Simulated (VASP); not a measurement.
Input of a VASP 6.6.1 run:

The input INCAR:

```
SYSTEM = MgO
PREC = Accurate
ENCUT = 520
EDIFF = 1E-6
ISMEAR = 0
SIGMA = 0.02
LREAL = .False.
LASPH = .True.
NELM = 120
ALGO = Normal
ISIF = 2
LWAVE = .False.
LCHARG = .False.
LDIPOL = .True.
IDIPOL = 3
DIPOL = 0.5 0.5 0.500
GGA = CA
NBANDS = 11
GGA_COMPAT = .False.
NELMDL = -8
```

The input KPOINTS:

```
regular mesh
0
Gamma
  9 9 1
  0 0 0
```

Contents of POSCAR:

```
MgO
1.0
    3.2080000000      0.0000000000      0.0000000000
   -1.6040000000      2.7782094953      0.0000000000
    0.0000000000      0.0000000000     28.0000000000
Mg O
1 1
Direct
    0.3333333333      0.6666666667      0.5051071429
    0.6666666667      0.3333333333      0.4948928571
```

Potentials or basis: VASP PAW LDA potentials, release 64 (Mg, O).

Command:

```sh
$ cat potpaw_LDA.64/Mg/POTCAR potpaw_LDA.64/O/POTCAR > POTCAR
$ mpirun -np 1 vasp_std > vasp.out
```

Estimate the band gap on the k mesh.

2.79 eV, indirect (least direct gap 2.95 eV).

Estimate the largest force.

1.414 eV/Å.

Forces on the atoms (eV/Å):
```
Mg   0.000  0.000 -1.414
O    0.000  0.000  1.414
```

The LDA single point behind this (2 atoms in its input) took 44 s (wall time) on one MPI rank of Intel Xeon Platinum 8175M (Skylake/Cascade Lake). The host was shared with other jobs, which can slow a run.
